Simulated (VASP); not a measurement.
# Sb7S (P-6m2) in VASP: notebook, part 2 of 2

VASP 6.6.1. Earlier steps stand in the parts before.

## (3) Single point, PBE

This run uses another cell than the first one, of 26.49 Å³/atom.

INCAR

```
SYSTEM = Sb7S
PREC     = Accurate       ! precision mode
ENCUT    = 500            ! plane-wave cutoff, eV
EDIFF    = 1E-6           ! SCF threshold, eV
ISMEAR   = 0              ! smearing method
SIGMA    = 0.2            ! smearing width, eV
LREAL    = .False.        ! projectors in reciprocal space
LASPH    = .True.         ! aspherical terms in the spheres
NELM     = 120            ! most SCF steps
ALGO     = Normal         ! electronic algorithm
ISIF     = 2              ! what is computed and relaxed
LWAVE    = .False.        ! write WAVECAR
LCHARG   = .False.        ! write CHGCAR
GGA      = PE             ! functional
NBANDS   = 30             ! bands
GGA_COMPAT= .False.
```

KPOINTS

```
Automatic mesh
0
Gamma
  3 3 3
  0 0 0
```

POSCAR

```
Sb7S
1.0
    6.7108609654      0.0000000000      0.0000000000
   -3.3554304827      5.8117760773      0.0000000000
    0.0000000000      0.0000000000      5.4340064303
Sb S
7 1
Direct
    0.0249924458      0.5124962229      0.0000000000
    0.4875037771      0.9750075542      0.0000000000
    0.4875037771      0.5124962229      0.0000000000
    0.1744442897      0.8255557103      0.5000000000
    0.1744442897      0.3488885794      0.5000000000
    0.6511114206      0.8255557103      0.5000000000
    0.6666666667      0.3333333333      0.5000000000
    0.0000000000      0.0000000000      0.0000000000
```

Potentials or basis: VASP PAW PBE potentials, release 64 (Sb, S).

Launch:

```bash
$ cat potpaw_PBE.64/Sb/POTCAR potpaw_PBE.64/S/POTCAR > POTCAR
$ mpirun -np 1 vasp_std > vasp.out
```

OUTCAR:

```text
SYSTEM = Sb7S
   PREC = Accurate
   ENCUT = 500
   EDIFF = 1E-6
   ISMEAR = 0
   LREAL = .False.
   LASPH = .True.
   NELM = 120
   ISIF = 2
   GGA = PE

 ion  position               nearest neighbor table
   1  0.025  0.512  0.000-   2 3.10   3 3.10   4 3.27   4 3.27   5 3.27   5 3.27   7 3.42   7 3.42
                             2 3.61   3 3.61
   2  0.488  0.975  0.000-   1 3.10   3 3.10   6 3.27   6 3.27   4 3.27   4 3.27   7 3.42   7 3.42
                             1 3.61   3 3.61
   3  0.488  0.512  0.000-   2 3.10   1 3.10   6 3.27   6 3.27   5 3.27   5 3.27   7 3.42   7 3.42
                             2 3.61   1 3.61
   4  0.174  0.826  0.500-   5 3.20   6 3.20   1 3.27   1 3.27   2 3.27   2 3.27   7 3.36   7 3.36
                             5 3.51   6 3.51
   5  0.174  0.349  0.500-   4 3.20   6 3.20   1 3.27   1 3.27   3 3.27   3 3.27   7 3.36   7 3.36
                             4 3.51   6 3.51
   6  0.651  0.826  0.500-   5 3.20   4 3.20   3 3.27   3 3.27   2 3.27   2 3.27   7 3.36   7 3.36
                             5 3.51   4 3.51
   7  0.667  0.333  0.500-   6 3.36   5 3.36   4 3.36   4 3.36   6 3.36   5 3.36   2 3.42   2 3.42
                             1 3.42   1 3.42   3 3.42   3 3.42
   8  0.000  0.000  0.000-

  LATTYP: Found a hexagonal cell.
 ALAT       =     6.7108609654
 C/A-ratio  =     0.8097331264

  Lattice vectors:

 A1 = (   6.7108609654,   0.0000000000,   0.0000000000)
 A2 = (  -3.3554304827,   5.8117760773,   0.0000000000)
 A3 = (   0.0000000000,   0.0000000000,   5.4340064303)

Analysis of symmetry for initial positions (statically):
=====================================================================
 Subroutine PRICEL returns:
 Original cell was already a primitive cell.

 Routine SETGRP: Setting up the symmetry group for a
 hexagonal supercell.

 Subroutine GETGRP returns: Found 12 space group operations
 (whereof 12 operations were pure point group operations)
 out of a pool of 24 trial point group operations.

The static configuration has the point symmetry D_3h.

Analysis of symmetry for dynamics (positions and initial velocities):
=====================================================================
 Subroutine PRICEL returns:
 Original cell was already a primitive cell.

 Routine SETGRP: Setting up the symmetry group for a
 hexagonal supercell.

 Subroutine GETGRP returns: Found 12 space group operations
 (whereof 12 operations were pure point group operations)
 out of a pool of 24 trial point group operations.

The dynamic configuration has the point symmetry D_3h.

 Subroutine INISYM returns: Found 12 space group operations
 (whereof 12 operations are pure point group operations),
 and found     1 'primitive' translations

----------------------------------------------------------------------------------------

                                     Primitive cell

  volume of cell :     211.9372

  direct lattice vectors                    reciprocal lattice vectors
     6.710860965  0.000000000  0.000000000     0.149012177  0.086032220  0.000000000
    -3.355430483  5.811776077  0.000000000     0.000000000  0.172064441  0.000000000
[... 53 lines left out ...]
            Coordinates               Weight
  0.000000  0.000000  0.000000      1.000000
  0.333333  0.000000  0.000000      6.000000
  0.333333  0.333333  0.000000      2.000000
  0.000000  0.000000  0.333333      2.000000
  0.333333  0.000000  0.333333     12.000000
  0.333333  0.333333  0.333333      4.000000
   k-points           NKPTS =      6   k-points in BZ     NKDIM =      6   number of bands    NBANDS=     30
   number of dos      NEDOS =    301   number of ions     NIONS =      8
   total plane-waves  NPLWV = 100000
   dimension x,y,z NGX =    50 NGY =   50 NGZ =   40
   dimension x,y,z NGXF=   100 NGYF=  100 NGZF=   80
   ions per type =               7   1
   NGX,Y,Z   is equivalent  to a cutoff of  12.39, 12.39, 12.24 a.u.
   NGXF,Y,Z  is equivalent  to a cutoff of  24.77, 24.77, 24.47 a.u.
 SYSTEM =  Sb7S
   PREC   = accura    normal or accurate (medium, high low for compatibility)
   ISTART =      0    job   : 0-new  1-cont  2-samecut
   ICHARG =      2    charge: 1-file 2-atom 10-const
   ISPIN  =      1    spin polarized calculation?
   LNONCOLLINEAR =      F non collinear calculations
   LSORBIT =      F    spin-orbit coupling
   LASPH  =      T    aspherical Exc in radial PAW
   ENCUT  =  500.0 eV  36.75 Ry    6.06 a.u.  12.24 12.24  9.91*2*pi/ulx,y,z
   NELM   =    120;   NELMIN=  2; NELMDL= -5     # of ELM steps
   EDIFF  = 0.1E-05   stopping-criterion for ELM
   LREAL  =      F    real-space projection
   EDIFFG = 0.1E-04   stopping-criterion for IOM
   NSW    =      0    number of steps for IOM
   IBRION =     -1    ionic relax: 0-MD 1-quasi-New 2-CG
   NFREE  =      0    steps in history (QN), initial steepest desc. (CG)
   ISIF   =      2    stress and relaxation
   ISYM   =      2    0-nonsym 1-usesym 2-fastsym
   POTIM  = 0.5000    time-step for ionic-motion
   TEBEG  =    0.0;   TEEND  =   0.0 temperature during run
   PSTRESS=    0.0 pullay stress
   NELECT =      41.0000    total number of electrons
   NUPDOWN=      -1.0000    fix difference up-down
   EMIN   =  10.00;   EMAX   =-10.00  energy-range for DOS
   EFERMI =   0.00;   METHOD = LEGACY
   ISMEAR =     0;   SIGMA  =   0.20  broadening in eV -4-tet -1-fermi 0-gaus
   EFERMI_NEDOS =   21; number of points for ismear=-14 and -15
   IALGO  =     38    algorithm
   IMIX   =      4    mixing-type and parameters
     AMIX     =   0.40;   BMIX     =  1.00
     AMIX_MAG =   1.60;   BMIX_MAG =  1.00
  volume/ion in A,a.u.               =      26.49       178.78
  Fermi-wavevector in a.u.,A,eV,Ry     =   0.946819  1.789229 12.197167  0.896466
  Thomas-Fermi vector in A             =   2.074853
   LORBIT       =      0    0 simple, 1 ext, 2 COOP (PROOUT), +10 PAW based schemes
   GGA     = PE    functional components
   LHFCALC =     F    Hartree Fock is set to
   AEXX    =    0.0000 exact exchange contribution
   IVDW    =     0    specifies the selected vdW correction
   LEPSILON=     F    determine dielectric tensor
   LRPA    =     F    only Hartree local field effects (RPA)
 non-spin polarized calculation
 Gauss-broadening in eV      SIGMA  =   0.20
  energy-cutoff  :      500.00
  volume of cell :      211.94
 maximum number of plane-waves:      5394
 NGX is ok and might be reduce to    50

 number of electron      40.9999998 magnetization

 Free energy of the ion-electron system (eV)
  ---------------------------------------------------
  ext. energy  EPLUGINS =         0.00000000
  ---------------------------------------------------
  free energy    TOTEN  =       -30.85036858 eV

  energy without entropy =      -30.77790308  energy(sigma->0) =      -30.81413583

 E-fermi :   7.9520     XC(G=0): -10.1028

 val. band max:        7.9477186173   @ k =   0.3333   0.0000   0.0000
 cond. band min:       8.2412662298   @ k =   0.3333   0.0000   0.3333
 fundamental gap:      0.2935476125
 Fermi energy:         7.9520004407

 k-point     1 :       0.0000    0.0000    0.0000
  band No.  band energies     occupation
      1      -5.2696      2.00000
      2      -3.3706      2.00000
      3      -1.6271      2.00000
      4      -1.6271      2.00000
      5      -1.2025      2.00000
      6      -0.7703      2.00000
[... 187 lines left out ...]
     29      10.1691      0.00000
     30      10.5328      0.00000

------------------------ aborting loop because EDIFF is reached ----------------------------------------

  FORCE on cell =-STRESS in cart. coord.  units (eV):
  Direction    XX          YY          ZZ          XY          YZ          ZX
  --------------------------------------------------------------------------------------
  -------------------------------------------------------------------------------------
  Total       -0.3319776     -0.3319776      0.2779930      0.0000000      0.0000000      0.0000000
  in kB       -2.5096436     -2.5096436      2.1015374      0.0000000      0.0000000      0.0000000
  external PRESSURE =      -0.9725832 kB  Pullay stress =       0.0000000 kB

 VOLUME and BASIS-vectors are now :
 -----------------------------------------------------------------------------
  energy-cutoff  :      500.00
  volume of cell :      211.94
      direct lattice vectors                 reciprocal lattice vectors
     6.710860965  0.000000000  0.000000000     0.149012177  0.086032220  0.000000000
    -3.355430483  5.811776077  0.000000000     0.000000000  0.172064441  0.000000000
     0.000000000  0.000000000  5.434006430     0.000000000  0.000000000  0.184026282

 POSITION                                       TOTAL-FORCE (eV/Angst)
 -----------------------------------------------------------------------------------
     -1.55192      2.97851      0.00000         0.050865      0.029367     -0.000000
      0.00000      5.66653      0.00000         0.000000     -0.058733     -0.000000
      1.55192      2.97851      0.00000        -0.050865      0.029367     -0.000000
     -1.59942      4.79794      2.71700        -0.011628      0.006714      0.000000
      0.00000      2.02766      2.71700         0.000000     -0.013427      0.000000
      1.59942      4.79794      2.71700         0.011628      0.006714      0.000000
      3.35543      1.93726      2.71700         0.000000     -0.000000      0.000000
      0.00000      0.00000      0.00000         0.000000     -0.000000      0.000000
 -----------------------------------------------------------------------------------
    total drift:                                0.000000     -0.000000      0.000000

  FREE ENERGIE OF THE ION-ELECTRON SYSTEM (eV)
  ---------------------------------------------------
  free  energy   TOTEN  =       -30.8503685843 eV

  energy  without entropy=      -30.7779030761  energy(sigma->0) =      -30.81413583
```

Run time: 45 s. Hardware: 1 thread of Intel Xeon 8481C, shared host; peak memory 0.3 GiB.

What came out:

| Quantity | Value |
| --- | --- |
| Free energy | -30.8504 eV |
| Pressure | -0.1 GPa |
| Largest force | 0.059 eV/Å |
| Band gap on the k mesh | zero (an odd number of electrons rules out a gap without spin polarisation) |

Forces in eV/Å, atoms in the order of the input:
```
Sb   0.051  0.029  0.000
Sb   0.000 -0.059  0.000
Sb  -0.051  0.029  0.000
Sb  -0.012  0.007  0.000
Sb   0.000 -0.013  0.000
Sb   0.012  0.007  0.000
Sb   0.000  0.000  0.000
S    0.000  0.000  0.000
```

Caveat: the k points lie up to 0.39 Å⁻¹ apart, too coarse for converged energies and pressures of a metal; spin-orbit coupling is left out, which moves the levels of the heavy elements; an odd number of electrons without spin polarisation forces a metal; a magnetic or distorted state may lie lower.

The gap in the log of VASP goes by the Fermi energy; the results here count the filled bands.